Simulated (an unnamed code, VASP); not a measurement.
Two plane-wave programs on ZnS

```
Zn S
1.0
     3.84575    0.00000    0.00000
    -1.92287    3.33051    0.00000
     0.00000    0.00000    6.30438
Zn S
2 2
Cartesian
  0.0000 2.2203 0.0328
  1.9229 1.1102 3.1850
  0.0000 2.2203 2.3944
  1.9229 1.1102 5.5466
```

Alike in both runs: task single point; functional PBE; k mesh 10 × 10 × 6; occupations gaussian, width 0.05 eV; no spin polarisation.

|  | VASP | unnamed code |
| --- | --- | --- |
| version | VASP 6.6.1 | unnamed code |
| potentials or method | VASP PAW PBE potentials, release 64 (Zn, S) | scalar-relativistic, plane waves, PAW |
| plane-wave cutoff (eV) | 520 | 420 |
| valence electrons in the cell | 36 | 36 |

VASP gave:

- pressure (GPa): 0.2

Estimate the unnamed code's values.

pressure (GPa): 0.0.

Cost of the runs:

- unnamed code: 27 s of wall time on 2 threads of an Arm Neoverse V2, started by `dft run input.yaml --threads 2 --pin off --max-ram 2662MiB --backend cpu --events-out ev --progress --plain --runs-dir out`.

Each time is that of a single run on a shared host, so it is rough. A run may also have computed things that aren't shown. The unnamed code was a development build. These times show the scale of the cost.
